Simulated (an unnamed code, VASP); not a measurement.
## Two plane-wave programs on ZrTeSe

Contents of INCAR:

```
SYSTEM = ZrTeSe
PREC     = Accurate       ! precision mode
ENCUT    = 520            ! plane-wave cutoff, eV
EDIFF    = 1E-6           ! SCF threshold, eV
ISMEAR   = 0              ! smearing method
SIGMA    = 0.01           ! smearing width, eV
LREAL    = .FALSE.        ! projectors in reciprocal space
LASPH    = .TRUE.         ! aspherical terms in the spheres
NELM     = 80             ! most SCF steps
ALGO     = Normal         ! electronic algorithm
ISIF     = 2              ! what is computed and relaxed
LWAVE    = .FALSE.        ! write WAVECAR
LCHARG   = .FALSE.        ! write CHGCAR
LDIPOL   = .TRUE.       
IDIPOL   = 3            
DIPOL    = 0.5 0.5 0.285
GGA      = PE             ! functional
NBANDS   = 19             ! bands
```

Contents of KPOINTS:

```
Automatic mesh
0
G
  6 6 1
  0 0 0
```

Contents of POSCAR:

```
ZrTeSe
1.0
    3.8274347994      0.0000000000      0.0000000000
   -1.9137173997      3.3146557676      0.0000000000
    0.0000000000      0.0000000000     31.6293141208
Zr Se Te
1 1 1
Direct
    0.3333333333      0.6666666667      0.2886784345
    0.6666666667      0.3333333333      0.3378524831
    0.6666666667      0.3333333333      0.2271075742
```

Input for the unnamed code:

```yaml
crystal:
  lattice:
    - [3.8274347994, 0.0, 0.0]
    - [-1.9137173997, 3.3146557676, 0.0]
    - [0.0, 0.0, 31.6293141208]
  atoms:
    - { symbol: Zr, position: [0.3333333333, 0.6666666667, 0.2886784345] }
    - { symbol: Se, position: [0.6666666667, 0.3333333333, 0.3378524831] }
    - { symbol: Te, position: [0.6666666667, 0.3333333333, 0.2271075742] }
  periodic: [true, true, false]
kpoints:
  mp_grid: { grid: [6, 6, 1] }
hamiltonian:
  xc: pbe
scf:
  occupations: { method: fixed }
output:
  optics:
    e_range: [0, 12]
    de: 0.05
    sigma: 0.1
    bands: { spectra_wanted_up_to: 12 }
  write_density: true
  write_potential: true
  elf: true
  volumetric_format: npy
```

Alike in both runs: task single point; functional PBE; k mesh 6 × 6 × 1; no spin polarisation.

|  | VASP | unnamed code |
| --- | --- | --- |
| version | VASP 6.6.1 | unnamed code |
| potentials or method | VASP PAW PBE potentials, release 64 (Zr_sv, Se, Te) | plane waves, PAW |
| plane-wave cutoff (eV) | 520 | 420 |
| occupations | gaussian, width 0.01 eV | fixed |
| valence electrons in the cell | 24 | 44 |

|  | VASP | unnamed code | unnamed code less VASP |
| --- | --- | --- | --- |
| gap on the k mesh at the Fermi level (eV) | 0.52 | 0.52 | -0.001 |

VASP's potentials hold 24 valence electrons a cell and the unnamed code's 44, so a difference there can come from the potentials and not from the codes. The unnamed code's warnings: xc potential rough in thin density.

Neither program's run includes spin-orbit coupling.

Cost of the runs:

- unnamed code: 33 s of wall time on 2 threads of an AMD EPYC 7R13 (Zen 3), started by `dft run input.yaml --threads 2 --pin off --max-ram 20275MiB --backend cpu --events-out ev --progress --plain --runs-dir out`.

Each run was timed once on a host shared with other jobs, which can slow it. A time includes anything else that the run computed. The unnamed code was a development build. These times show the scale of the cost.
